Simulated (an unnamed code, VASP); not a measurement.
**One calculation of Te, two programs**

```
CELL_PARAMETERS angstrom
4.56280 0.00000 0.00000
-2.28140 3.95150 0.00000
0.00000 0.00000 7.52861
ATOMIC_POSITIONS crystal
Te 0.33333 0.66667 0.43750
Te 0.66667 0.33333 0.93750
Te 0.66667 0.33333 0.56250
Te 0.33333 0.66667 0.06250
```

Alike in both runs: task relaxation of cell and atoms; functional r2SCAN; k mesh 6 × 6 × 2; occupations gaussian, width 0.1 eV; no spin polarisation.

|  | VASP | unnamed code |
| --- | --- | --- |
| version | VASP 6.6.1 | unnamed code |
| potentials or method | VASP PAW PBE potentials, release 64 (Te), cutoff 600 eV | scalar-relativistic, plane waves, PAW |
| valence electrons in the cell | 24 | 64 |

The unnamed code gave:

- gap on the k mesh at the Fermi level, each at its own relaxed structure (eV): none
- relaxed volume (Å³/atom): 54.11
- relaxed cell length with the largest relative difference (Å): 10.355

Question: Which values does VASP return?

Answer: gap on the k mesh at the Fermi level, each at its own relaxed structure (eV): none; relaxed volume (Å³/atom): 54.48; relaxed cell length with the largest relative difference (Å): 10.447.

VASP's potentials were made for PBE, not for r2SCAN. A gap of «none» marks a metal or a gap that the smearing closes. VASP's potentials hold 24 valence electrons a cell and the unnamed code's 64, so a difference there can come from the potentials and not from the codes.

The k mesh is coarse, so the values compare programs but aren't converged. Spin-orbit coupling is off throughout. Noted on VASP's run: the volume moved by over 15 %; too few bands were computed for a metal, which touches its energy and stress.
